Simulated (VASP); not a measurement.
A run of VASP 6.6.1:

INCAR

```
PREC = Accurate
ENCUT = 600
EDIFF = 1E-6
ISMEAR = -1
SIGMA = 0.1
LREAL = F
LASPH = T
NELM = 200
ALGO = Normal
ISIF = 2
LWAVE = F
LCHARG = F
ISPIN = 2
MAGMOM = 0 1.5
LORBIT = 11
LMAXMIX = 4
NBANDS = 18
GGA_COMPAT = F
```

Contents of KPOINTS:

```
regular mesh
0
Gamma
  9 9 9
```

The input POSCAR:

```
AlNi
1.0
    2.8810000000      0.0000000000      0.0000000000
    0.0000000000      2.8810000000      0.0000000000
    0.0000000000      0.0000000000      2.8810000000
Al Ni
1 1
Direct
    0.0000000000      0.0000000000      0.0000000000
    0.5000000000      0.5000000000      0.5000000000
```

Potentials or basis: VASP PAW LDA potentials, release 64 (Al, Ni).

The run is started by

```bash
$ cat potpaw_LDA.64/Al/POTCAR potpaw_LDA.64/Ni/POTCAR > POTCAR
$ mpirun -np 1 vasp_std > vasp.out
```

Hardware: 1 thread of Intel(R) Xeon(R) Processor (Emerald Rapids), with other jobs on the host.

Problem. Estimate the wall time of this run.

Solution. Run time: 18 s on 1 thread of Intel(R) Xeon(R) Processor (Emerald Rapids) (shared host), peak memory 0.15 GiB. Counts: scf iterations 14, k points 35.
